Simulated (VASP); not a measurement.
CdF2:

```
Cd F
1.0
     0.00000    2.74068    2.74068
     2.74068    0.00000    2.74068
     2.74068    2.74068    0.00000
Cd F
1 2
Direct
  0.50000 0.50000 0.50000
  0.25000 0.25000 0.25000
  0.75000 0.75000 0.75000
```

Base run:

* Program: VASP 6.6.1
* Functional: r2SCAN
* Potentials or basis: VASP PAW PBE potentials, release 64 (Cd, F)
* Cutoff: 660 eV
* k mesh: 8 × 8 × 8
* Occupations: gaussian, width 0.02 eV
* Spin: no spin polarisation

Its results: band gap on the k mesh 3.57 eV (least direct gap 4.14 eV); pressure -4.6 GPa.

The run is repeated on the same cell with these changes: functional from r2SCAN to revPBE; cutoff from 660 eV to 600 eV. What comes out?

Band gap on the k mesh 3.04 eV (least direct gap 3.61 eV); pressure 3.7 GPa.

Caveats: the PAW data sets were made with another functional, which shifts forces and pressure a little; the cell stands under tension (at least some runs); the cell stands under pressure (at least some runs).

A k mesh can miss the band edges.

Wall times with 3 atoms in the input: revPBE single point, 15 s; r2SCAN single point, 46 s. They ran on one MPI rank of Intel Xeon 8481C. Launch command: `mpirun -np 1 vasp_std > vasp.out`. Each time covers all that its run computed. The hosts were shared with other jobs, which can slow a run.
